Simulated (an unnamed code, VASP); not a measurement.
Pt in VASP and in the unnamed code

```
Pt
1.0
     2.74817    0.00000    0.00000
    -1.37409    2.37999    0.00000
     0.00000    0.00000   18.44379
Pt
8
Direct
  0.00000 0.00000 0.99846
  0.33333 0.66667 0.12354
  0.00000 0.00000 0.25000
  0.33333 0.66667 0.37646
  0.00000 0.00000 0.50154
  0.66667 0.33333 0.62496
  0.33333 0.66667 0.75000
  0.66667 0.33333 0.87504
```

Alike in both runs: functional PBEsol; k mesh 18 × 18 × 3; occupations gaussian, width 0.1 eV; no spin polarisation.

The unnamed code relaxed the structure, and its values are those at the end. VASP's run is a single point on that final structure, the one shown.

|  | VASP | unnamed code |
| --- | --- | --- |
| version | VASP 6.6.1 | unnamed code |
| potentials or method | VASP PAW PBE potentials, release 64 (Pt) | scalar-relativistic, plane waves, PAW |
| plane-wave cutoff (eV) | 520 | 420 |
| valence electrons in the cell | 80 | 144 |

```tsv
	VASP	unnamed code	unnamed code less VASP
gap on the k mesh at the Fermi level (eV)	none	none	-
pressure (GPa)	-0.4	0.0	+0.42
```

VASP's potentials were made for PBE, not for PBEsol. A gap of «none» marks a metal or a gap that the smearing closes. The functional is the same, so the differences come from potentials, cutoffs and numerics. VASP's potentials hold 80 valence electrons a cell and the unnamed code's 144, so a difference there can come from the potentials and not from the codes.

Neither program's run includes spin-orbit coupling.

Run times:

|  | VASP | unnamed code |
| --- | --- | --- |
| wall time | not given | 8.0 min |
| run on | 1 core | 1 thread |
| processor | Intel Xeon 6975P-C (Granite Rapids) | Arm Neoverse V1 |
| launch command | `mpirun -np 1 vasp_std > vasp.out` | `dft run input.yaml --threads 1 --pin off --max-ram 2560MiB --backend cpu --events-out ev --progress --plain --runs-dir out` |

Each run was timed once on a host shared with other jobs, which can slow it. The unnamed code's time covers its whole relaxation, of 6 steps. The unnamed code was a development build. These times show the scale of the cost.
